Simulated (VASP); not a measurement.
# BeTe (F-43m) in VASP: further runs

The runs below take BeTe through single point, relaxation of cell and atoms, with PBE.

All numbers are computed with VASP 6.6.1; they aren't measurements. Logs are shortened: lines on timing, memory, paths and dates and some standing lists are left out, and cuts for length are marked.

**1. The cell of the first run**

It takes space group F-43m (No. 216, cubic). The conventional cell has a = 5.663 Å, b = 5.663 Å, c = 5.663 Å, α = 90.00°, β = 90.00°, γ = 90.00°. Be (site symmetry -43m) has 4 Te at 2.45 Å within 3.2 Å. Within 3.2 Å of Te (site symmetry -43m) lie 4 Be at 2.45 Å.

**2. Single point, PBE**

INCAR reads:

```
  ALGO = Normal
  EDIFF = 1E-6
  ENCUT = 600
  GGA = PE
  GGA_COMPAT = False
  ISIF = 2
  ISMEAR = 0
  LASPH = True
  LCHARG = True
  LELF = True
  LREAL = False
  LVHAR = True
  LWAVE = False
  NBANDS = 11
  NELM = 120
  PREC = Accurate
  SIGMA = 0.1
```

KPOINTS reads:

```
k-points
0
Gamma
  6 6 6
```

POSCAR reads:

```
BeTe
1.0
    0.0000000000      2.8314587900      2.8314587900
    2.8314587900      0.0000000000      2.8314587900
    2.8314587900      2.8314587900      0.0000000000
Be Te
1 1
Direct
    0.0000000000      0.0000000000      0.0000000000
    0.2500000000      0.2500000000      0.2500000000
```

Potentials or basis: VASP PAW PBE potentials, release 64 (Be, Te).

Started as:

```console
$ cat potpaw_PBE.64/Be/POTCAR potpaw_PBE.64/Te/POTCAR > POTCAR
$ mpirun -np 1 vasp_std > vasp.out
```

OUTCAR:

```text
EDIFF = 1E-6
   ENCUT = 600
   GGA = PE
   ISIF = 2
   ISMEAR = 0
   LASPH = True
   LREAL = False
   NELM = 120
   PREC = Accurate

 ion  position               nearest neighbor table
   1  0.000  0.000  0.000-   2 2.45   2 2.45   2 2.45   2 2.45
   2  0.250  0.250  0.250-   1 2.45   1 2.45   1 2.45   1 2.45

  LATTYP: Found a face centered cubic cell.
 ALAT       =     5.6629175800

  Lattice vectors:

 A1 = (   0.0000000000,   2.8314587900,   2.8314587900)
 A2 = (   2.8314587900,   0.0000000000,   2.8314587900)
 A3 = (   2.8314587900,   2.8314587900,   0.0000000000)

Analysis of symmetry for initial positions (statically):
=====================================================================
 Subroutine PRICEL returns:
 Original cell was already a primitive cell.

 Routine SETGRP: Setting up the symmetry group for a
 face centered cubic supercell.

 Subroutine GETGRP returns: Found 24 space group operations
 (whereof 24 operations were pure point group operations)
 out of a pool of 48 trial point group operations.

The static configuration has the point symmetry T_d .

Analysis of symmetry for dynamics (positions and initial velocities):
=====================================================================
 Subroutine PRICEL returns:
 Original cell was already a primitive cell.

 Routine SETGRP: Setting up the symmetry group for a
 face centered cubic supercell.

 Subroutine GETGRP returns: Found 24 space group operations
 (whereof 24 operations were pure point group operations)
 out of a pool of 48 trial point group operations.

The dynamic configuration has the point symmetry T_d .

 Subroutine INISYM returns: Found 24 space group operations
 (whereof 24 operations are pure point group operations),
 and found     1 'primitive' translations

----------------------------------------------------------------------------------------

                                     Primitive cell

  volume of cell :      45.4005

  direct lattice vectors                    reciprocal lattice vectors
     0.000000000  2.831458790  2.831458790    -0.176587419  0.176587419  0.176587419
     2.831458790  0.000000000  2.831458790     0.176587419 -0.176587419  0.176587419
     2.831458790  2.831458790  0.000000000     0.176587419  0.176587419 -0.176587419

  length of vectors
     4.004287422  4.004287422  4.004287422     0.305858382  0.305858382  0.305858382

  position of ions in fractional coordinates (direct lattice)
     0.000000000  0.000000000  0.000000000
     0.250000000  0.250000000  0.250000000

  ion indices of the primitive-cell ions
   primitive index   ion index
                 1           1
                 2           2

----------------------------------------------------------------------------------------

 KPOINTS: k-points

Automatic generation of k-mesh.
 Grid dimensions read from file:
 generate k-points for:    6    6    6

 Generating k-lattice:

  Cartesian coordinates                     Fractional coordinates (reciprocal lattice)
    -0.029431237  0.029431237  0.029431237     0.166666667  0.000000000  0.000000000
     0.029431237 -0.029431237  0.029431237     0.000000000  0.166666667  0.000000000
     0.029431237  0.029431237 -0.029431237     0.000000000  0.000000000  0.166666667

  Length of vectors
     0.050976397  0.050976397  0.050976397

  Shift w.r.t. Gamma in fractional coordinates (k-lattice)
     0.000000000  0.000000000  0.000000000

 Subroutine IBZKPT returns following result:
 ===========================================

 Found     16 irreducible k-points:

 Following reciprocal coordinates:
            Coordinates               Weight
  0.000000  0.000000  0.000000      1.000000
  0.166667  0.000000  0.000000      8.000000
  0.333333  0.000000  0.000000      8.000000
  0.500000  0.000000  0.000000      4.000000
  0.166667  0.166667  0.000000      6.000000
  0.333333  0.166667  0.000000     24.000000
[... 8 lines left out ...]
 -0.333333  0.333333  0.166667     24.000000
 -0.333333  0.500000  0.166667     12.000000
   k-points           NKPTS =     16   k-points in BZ     NKDIM =     16   number of bands    NBANDS=     11
   number of dos      NEDOS =    301   number of ions     NIONS =      2
   total plane-waves  NPLWV =  32768
   dimension x,y,z NGX =    32 NGY =   32 NGZ =   32
   dimension x,y,z NGXF=    64 NGYF=   64 NGZF=   64
   ions per type =               1   1
   NGX,Y,Z   is equivalent  to a cutoff of  13.29, 13.29, 13.29 a.u.
   NGXF,Y,Z  is equivalent  to a cutoff of  26.57, 26.57, 26.57 a.u.
 SYSTEM =  unknown system
   PREC   = accura    normal or accurate (medium, high low for compatibility)
   ISTART =      0    job   : 0-new  1-cont  2-samecut
   ICHARG =      2    charge: 1-file 2-atom 10-const
   ISPIN  =      1    spin polarized calculation?
   LNONCOLLINEAR =      F non collinear calculations
   LSORBIT =      F    spin-orbit coupling
   LASPH  =      T    aspherical Exc in radial PAW
   ENCUT  =  600.0 eV  44.10 Ry    6.64 a.u.   8.00  8.00  8.00*2*pi/ulx,y,z
   NELM   =    120;   NELMIN=  2; NELMDL= -5     # of ELM steps
   EDIFF  = 0.1E-05   stopping-criterion for ELM
   LREAL  =      F    real-space projection
   EDIFFG = 0.1E-04   stopping-criterion for IOM
   NSW    =      0    number of steps for IOM
   IBRION =     -1    ionic relax: 0-MD 1-quasi-New 2-CG
   NFREE  =      0    steps in history (QN), initial steepest desc. (CG)
   ISIF   =      2    stress and relaxation
   ISYM   =      2    0-nonsym 1-usesym 2-fastsym
   POTIM  = 0.5000    time-step for ionic-motion
   TEBEG  =    0.0;   TEEND  =   0.0 temperature during run
   PSTRESS=    0.0 pullay stress
   NELECT =       8.0000    total number of electrons
   NUPDOWN=      -1.0000    fix difference up-down
   EMIN   =  10.00;   EMAX   =-10.00  energy-range for DOS
   EFERMI =   0.00;   METHOD = LEGACY
   ISMEAR =     0;   SIGMA  =   0.10  broadening in eV -4-tet -1-fermi 0-gaus
   EFERMI_NEDOS =   21; number of points for ismear=-14 and -15
   IALGO  =     38    algorithm
   IMIX   =      4    mixing-type and parameters
     AMIX     =   0.40;   BMIX     =  1.00
     AMIX_MAG =   1.60;   BMIX_MAG =  1.00
  volume/ion in A,a.u.               =      22.70       153.19
  Fermi-wavevector in a.u.,A,eV,Ry     =   0.917807  1.734403 11.461129  0.842369
  Thomas-Fermi vector in A             =   2.042817
   LORBIT       =      0    0 simple, 1 ext, 2 COOP (PROOUT), +10 PAW based schemes
   GGA     = PE    functional components
   LHFCALC =     F    Hartree Fock is set to
   AEXX    =    0.0000 exact exchange contribution
   IVDW    =     0    specifies the selected vdW correction
   LEPSILON=     F    determine dielectric tensor
   LRPA    =     F    only Hartree local field effects (RPA)
 non-spin polarized calculation
 Gauss-broadening in eV      SIGMA  =   0.10
  energy-cutoff  :      600.00
  volume of cell :       45.40
 maximum number of plane-waves:      1527
   NGX = 15   NGY = 15   NGZ = 15

 number of electron       8.0000000 magnetization

 Free energy of the ion-electron system (eV)
  ---------------------------------------------------
  ext. energy  EPLUGINS =         0.00000000
  ---------------------------------------------------
  free energy    TOTEN  =        -7.61885897 eV

  energy without entropy =       -7.61885897  energy(sigma->0) =       -7.61885897

 E-fermi :   5.4023     XC(G=0):  -8.9895

 val. band max:        4.9161618103   @ k =   0.0000   0.0000   0.0000
 cond. band min:       6.9285451741   @ k =   0.5000   0.5000   0.0000
 fundamental gap:      2.0123833638
 Fermi energy:         5.4023035481

 k-point     1 :       0.0000    0.0000    0.0000
  band No.  band energies     occupation
      1      -7.2735      2.00000
      2       4.9162      2.00000
      3       4.9162      2.00000
      4       4.9162      2.00000
      5       8.5379      0.00000
      6       8.5379      0.00000
      7       8.5379      0.00000
      8       8.6180      0.00000
      9      13.2076      0.00000
     10      15.1253      0.00000
     11      15.1253      0.00000

 k-point     2 :       0.1667    0.0000    0.0000
  band No.  band energies     occupation
      1      -7.0210      2.00000
      2       2.9557      2.00000
      3       4.5481      2.00000
      4       4.5481      2.00000
      5       8.3494      0.00000
      6       9.0684      0.00000
      7       9.0684      0.00000
      8      10.6015      0.00000
      9      13.8333      0.00000
     10      13.9912      0.00000
     11      13.9912      0.00000

 k-point     3 :       0.3333    0.0000    0.0000
  band No.  band energies     occupation
      1      -6.3923      2.00000
      2       0.5401      2.00000
      3       4.0191      2.00000
      4       4.0191      2.00000
      5       8.0606      0.00000
      6       9.5303      0.00000
      7       9.5303      0.00000
      8      12.6540      0.00000
      9      14.2005      0.00000
     10      14.4952      0.00000
     11      14.4952      0.00000

 k-point     4 :       0.5000    0.0000    0.0000
  band No.  band energies     occupation
      1      -5.9695      2.00000
      2      -0.5208      2.00000
      3       3.8106      2.00000
      4       3.8106      2.00000
      5       7.9477      0.00000
      6       9.5114      0.00000
      7       9.5114      0.00000
      8      12.7392      0.00000
      9      15.7822      0.00000
     10      16.3567      0.00000
     11      16.3567      0.00000

 k-point     5 :       0.1667    0.1667    0.0000
  band No.  band energies     occupation
      1      -6.9361      2.00000
      2       3.2376      2.00000
      3       3.9322      2.00000
      4       3.9322      2.00000
      5       7.9560      0.00000
      6       9.8524      0.00000
      7      10.0389      0.00000
      8      10.0389      0.00000
      9      12.7450      0.00000
     10      14.4982      0.00000
     11      15.5542      0.00000
[... 99 lines left out ...]
 k-point    13 :       0.5000    0.5000    0.0000
  band No.  band energies     occupation
      1      -5.4932      2.00000
      2      -0.1126      2.00000
      3       2.3318      2.00000
      4       2.3318      2.00000
      5       6.9285      0.00000
      6       7.6034      0.00000
      7      14.5160      0.00000
      8      14.5160      0.00000
      9      16.3667      0.00000
     10      17.7495      0.00000
     11      18.2624      0.00000

 k-point    14 :       0.5000    0.3333    0.1667
  band No.  band energies     occupation
      1      -5.9186      2.00000
      2       0.5951      2.00000
      3       1.9330      2.00000
      4       2.9806      2.00000
      5       8.8686      0.00000
      6       9.8705      0.00000
      7      10.1207      0.00000
      8      12.5574      0.00000
      9      14.9065      0.00000
     10      15.2917      0.00000
     11      17.5030      0.00000

 k-point    15 :      -0.3333    0.3333    0.1667
  band No.  band energies     occupation
      1      -5.6054      2.00000
      2       0.1579      2.00000
      3       1.5037      2.00000
      4       2.5689      2.00000
      5       9.4104      0.00000
      6       9.5930      0.00000
      7      11.7739      0.00000
      8      12.0520      0.00000
      9      13.5663      0.00000
     10      16.7226      0.00000
     11      17.3978      0.00000

 k-point    16 :      -0.3333    0.5000    0.1667
  band No.  band energies     occupation
      1      -5.4696      2.00000
      2       0.2128      2.00000
      3       1.6084      2.00000
      4       1.9061      2.00000
      5       8.6366      0.00000
      6       9.1879      0.00000
      7      12.1969      0.00000
      8      12.4659      0.00000
      9      15.7531      0.00000
     10      16.5710      0.00000
     11      17.6797      0.00000

------------------------ aborting loop because EDIFF is reached ----------------------------------------

  FORCE on cell =-STRESS in cart. coord.  units (eV):
  Direction    XX          YY          ZZ          XY          YZ          ZX
  --------------------------------------------------------------------------------------
  -------------------------------------------------------------------------------------
  Total        0.0572462      0.0572462      0.0572462     -0.0000000      0.0000000      0.0000000
  in kB        2.0202094      2.0202094      2.0202094     -0.0000000      0.0000000      0.0000000
  external PRESSURE =       2.0202094 kB  Pullay stress =       0.0000000 kB

 VOLUME and BASIS-vectors are now :
 -----------------------------------------------------------------------------
  energy-cutoff  :      600.00
  volume of cell :       45.40
      direct lattice vectors                 reciprocal lattice vectors
     0.000000000  2.831458790  2.831458790    -0.176587419  0.176587419  0.176587419
     2.831458790  0.000000000  2.831458790     0.176587419 -0.176587419  0.176587419
     2.831458790  2.831458790  0.000000000     0.176587419  0.176587419 -0.176587419

 POSITION                                       TOTAL-FORCE (eV/Angst)
 -----------------------------------------------------------------------------------
      0.00000      0.00000      0.00000         0.000000      0.000000      0.000000
      1.41573      1.41573      1.41573        -0.000000     -0.000000     -0.000000
 -----------------------------------------------------------------------------------
    total drift:                                0.000000      0.000000      0.000000

  FREE ENERGIE OF THE ION-ELECTRON SYSTEM (eV)
  ---------------------------------------------------
  free  energy   TOTEN  =        -7.6188589729 eV

  energy  without entropy=       -7.6188589729  energy(sigma->0) =       -7.61885897
```

Run time: 8 s. Hardware: 1 thread of Intel Xeon 8259CL, shared host; peak memory 0.18 GiB.

Results:

| Item | Value |
| --- | --- |
| Free energy | -7.6189 eV |
| Pressure | 0.2 GPa |
| Band gap on the k mesh | 2.01 eV (least direct gap 3.62 eV) |

Caveat: spin-orbit coupling is left out, which moves the levels of the heavy elements.

(Part 1 of 2 ends here.)
